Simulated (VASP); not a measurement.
Runs of VASP 6.6.1 on ZnClF. The structure is that of space group P3m1 (No. 156), or close to it. The cells are those of the table. 

```tsv
level	potentials or basis	cell	smearing	gap on the mesh (eV)	largest force (eV/Å)
PBEsol	VASP PAW PBE potentials, release 64 (Zn, F, Cl)	a = 3.337, b = 3.337, c = 28.349 Å, angles 90.0, 90.0, 120.0°, 3 atoms	fermi-dirac 0.02 eV	3.48	0.04
r2SCAN	VASP PAW PBE potentials, release 64 (Zn, F, Cl)	a = 3.353, b = 3.353, c = 28.349 Å, angles 90.0, 90.0, 120.0°, 3 atoms	fermi-dirac 0.02 eV	4.12	0.03
r2SCAN	VASP PAW PBE potentials, release 64 (Zn, F, Cl)	a = 3.353, b = 3.353, c = 28.349 Å, angles 90.0, 90.0, 120.0°, 3 atoms	gaussian 0.01 eV	4.12	0.03
LDA	VASP PAW LDA potentials, release 64 (Zn, F, Cl)	a = 3.353, b = 3.353, c = 28.349 Å, angles 90.0, 90.0, 120.0°, 3 atoms	gaussian 0.01 eV	3.28	0.36
LDA	VASP PAW LDA potentials, release 64 (Zn, F, Cl)	a = 3.287, b = 3.287, c = 28.349 Å, angles 90.0, 90.0, 120.0°, 3 atoms	fermi-dirac 0.02 eV	3.33	0.04
PBE	VASP PAW PBE potentials, release 64 (Zn, F, Cl)	a = 3.402, b = 3.402, c = 28.349 Å, angles 90.0, 90.0, 120.0°, 3 atoms	fermi-dirac 0.02 eV	(b)	0.03
PBE	VASP PAW PBE potentials, release 64 (Zn, F, Cl)	a = 3.353, b = 3.353, c = 28.349 Å, angles 90.0, 90.0, 120.0°, 3 atoms	fermi-dirac 0.02 eV	(a)	0.32
```

Alike in all rows: task single point; no spin polarisation; k mesh 12 × 12 × 1; cutoff (eV) 520.

Task: Fill in the values left out.

Result: (a) 3.49; (b) 3.50.

Caveats: the PAW data sets were made with another functional, which shifts forces and pressure a little (some runs).

A k mesh can miss the band edges.

Wall time of the runs with 3 atoms in the input: LDA single point (2 runs), 2 to 3.4 min each; PBEsol single point, 3.4 min; PBE single point (2 runs), 3.3 to 3.6 min each; r2SCAN single point (2 runs), 11 to 13 min each. They ran on one MPI rank of Intel Xeon Platinum 8259CL (Skylake/Cascade Lake). Launch command: `mpirun -np 1 vasp_std > vasp.out`. This isn't a like-for-like benchmark. The hosts were shared with other jobs.
